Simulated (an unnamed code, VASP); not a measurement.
# One calculation of Cd2O, two programs

The input INCAR:

```
  PREC = Accurate
  ENCUT = 600
  EDIFF = 1E-7
  ISMEAR = 0
  SIGMA = 0.1
  LREAL = F
  LASPH = T
  NELM = 60
  ALGO = Normal
  ISIF = 3
  LWAVE = F
  LCHARG = F
  GGA = PE
  IBRION = 2
  NSW = 100
  EDIFFG = -0.01
```

The input KPOINTS:

```
Automatic mesh
0
Gamma
  12 12 8
```

POSCAR

```
Cd2O
1.0
    2.9378235589     -1.6601740905      0.0000000000
    2.9378235589      1.6601740905      0.0000000000
   -0.1121633129      0.0000000000      5.1591183422
Cd O
2 1
Direct
    0.8286421338      0.8286421338      0.7248608162
    0.1713578662      0.1713578662      0.2751391838
    0.5000000000      0.5000000000      0.0000000000
```

Input for the unnamed code:

```yaml
crystal:
  lattice:
    - [2.9378235589, -1.6601740905, 0.0]
    - [2.9378235589, 1.6601740905, 0.0]
    - [-0.1121633129, 0.0, 5.1591183422]
  atoms:
    - { symbol: Cd, position: [0.8286421338, 0.8286421338, 0.7248608162] }
    - { symbol: Cd, position: [0.1713578662, 0.1713578662, 0.2751391838] }
    - { symbol: O, position: [0.5, 0.5, 0.0] }
basis:
  ecutwfc: 420
kpoints:
  mp_grid: { grid: [12, 12, 8] }
hamiltonian:
  xc: pbe
scf:
  occupations: { method: gaussian, width: 0.1 }
output:
  forces: true
  stress: true
  eigenvalues: true
relax:
  adjacent_minimum: "off"
  f_tol: 0.01
  max_steps: 80
  cell: { stress_tol: 0.05 }
```

Alike in both runs: task relaxation of cell and atoms; functional PBE; k mesh 12 × 12 × 8; occupations gaussian, width 0.1 eV; no spin polarisation.

|  | VASP | unnamed code |
| --- | --- | --- |
| version | VASP 6.6.1 | unnamed code |
| potentials or method | VASP PAW PBE potentials, release 64 (Cd, O) | scalar-relativistic, plane waves, PAW |
| plane-wave cutoff (eV) | 600 | 420 |
| valence electrons in the cell | 30 | 46 |

VASP gave:

| Property | Result |
| --- | --- |
| gap on the k mesh at the Fermi level, each at its own relaxed structure (eV) | none |
| relaxed volume (Å³/atom) | 16.87 |
| relaxed length of the cell vector where the two differ most in proportion (Å) | 5.165 |

Which values does the unnamed code return?

gap on the k mesh at the Fermi level, each at its own relaxed structure (eV): none; relaxed volume (Å³/atom): 16.79; relaxed length of the cell vector where the two differ most in proportion (Å): 5.153.

A gap of «none» marks a metal or a gap that the smearing closes. VASP's potentials hold 30 valence electrons a cell and the unnamed code's 46, so a difference there can come from the potentials and not from the codes.

Run times:

|  | unnamed code | VASP |
| --- | --- | --- |
| wall time | 117 s | not given |
| run on | 1 thread | 1 core |
| processor | Intel Xeon Platinum 8488C (Sapphire Rapids) | AMD EPYC 9R45 (Zen 5) |
| launch command | `dft run input.yaml --threads 1 --pin off --max-ram 2560MiB --backend cpu --events-out ev --progress --plain --runs-dir out` | `mpirun -np 1 vasp_std > vasp.out` |

Each time is that of a single run on a shared host, so it is rough. The unnamed code's time covers its whole relaxation, of 9 steps. The unnamed code was a development build. These times show the scale of the cost.
